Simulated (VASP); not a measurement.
A run of VASP 6.6.1 is set up as follows.

File INCAR:

```
SYSTEM = SiRu
  ALGO = Normal
  EDIFF = 1E-6
  ENCUT = 500
  GGA_COMPAT = .FALSE.
  ISIF = 2
  ISMEAR = -1
  LASPH = .TRUE.
  LCHARG = .TRUE.
  LELF = .TRUE.
  LREAL = .FALSE.
  LVHAR = .TRUE.
  LWAVE = .FALSE.
  NBANDS = 16
  NELM = 120
  PREC = Accurate
  SIGMA = 0.05
```

KPOINTS

```
k-points
0
G
  9 9 9
  0 0 0
```

File POSCAR:

```
SiRu
1.0
    2.8965521778      0.0000000000      0.0000000000
    0.0000000000      2.8965521778      0.0000000000
    0.0000000000      0.0000000000      2.8965521778
Ru Si
1 1
Direct
    0.0000000000      0.0000000000      0.0000000000
    0.5000000000      0.5000000000      0.5000000000
```

Potentials or basis: VASP PAW LDA potentials, release 64 (Ru_pv, Si).

Run with:

```sh
$ cat potpaw_LDA.64/Ru_pv/POTCAR potpaw_LDA.64/Si/POTCAR > POTCAR
$ mpirun -np 1 vasp_std > vasp.out
```

Question: Estimate the pressure.

Answer: 0.2 GPa.

Question: What does it give for the band gap on the k mesh?

Answer: Zero (band 9 reaches 13.92 eV, above the bottom of band 10 at 13.62 eV).

Cost: the LDA single point behind this (2 atoms in its input) took 18 s on one MPI rank of AMD EPYC 7R43 (Zen 3). The host was shared with other jobs, which can slow a run.
